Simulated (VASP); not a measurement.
Write the native input for VASP 6.6.1 that does the following.

```
Task                   : relaxation of shape and atoms at fixed volume
Functional             : PBEsol
Potentials or basis    : VASP PAW PBE potentials, release 64 (Ni, Ge_d)
Cutoff                 : 600 eV
k mesh                 : 8 × 10 × 6
Occupations            : gaussian, width 0.1 eV
Spin                   : no spin polarisation
Dipole correction      : no
Further INCAR settings : ALGO = Fast; EDIFF = 1e-06; IBRION = 2; EDIFFG = -0.01; NSW = 50; ISIF = 4
```

The structure of NiGe lies in POSCAR:

```
NiGe
1.0
    5.0971804318      0.0000000000      0.0000000000
    0.0000000000      3.3313483818      0.0000000000
    0.0000000000      0.0000000000      5.4338594771
Ni Ge
4 4
Direct
    0.9886065201      0.7500000000      0.1837079627
    0.0113934799      0.2500000000      0.8162920373
    0.5113934799      0.2500000000      0.6837079627
    0.4886065201      0.7500000000      0.3162920373
    0.8176461438      0.7500000000      0.5917496133
    0.1823538562      0.2500000000      0.4082503867
    0.6823538562      0.2500000000      0.0917496133
    0.3176461438      0.7500000000      0.9082503867
```

These files were run (other wordings do the same):

INCAR

```
PREC = Accurate
ENCUT = 600
EDIFF = 1E-6
ISMEAR = 0
SIGMA = 0.1
LREAL = F
LASPH = T
NELM = 80
ALGO = Fast
ISIF = 4
LWAVE = F
LCHARG = F
GGA = PS
IBRION = 2
NSW = 50
EDIFFG = -0.01
KPAR = 4
```

KPOINTS

```
Automatic mesh
0
Gamma
  8 10 6
```

Potentials or basis: VASP PAW PBE potentials, release 64 (Ni, Ge_d).

Run with:

```bash
$ cat potpaw_PBE.64/Ni/POTCAR potpaw_PBE.64/Ge_d/POTCAR > POTCAR
$ mpirun -np 4 vasp_std > vasp.out
```

Results of the run:

```
Energy gained by relaxing    : 0.6 meV/atom
Ionic steps                  : 16
Pressure after relaxing      : 26.8 GPa
Largest force after relaxing : 0.006 eV/Å
Band gap on the k mesh       : zero (bands 48 and 49 overlap by 1.76 eV)
```

Caveat: the PAW data sets were made with another functional, which shifts forces and pressure a little.

It took 59 min on 4 MPI ranks on Oxide Virtual Turin-like Processor (shared host), peak memory 0.65 GiB a rank.
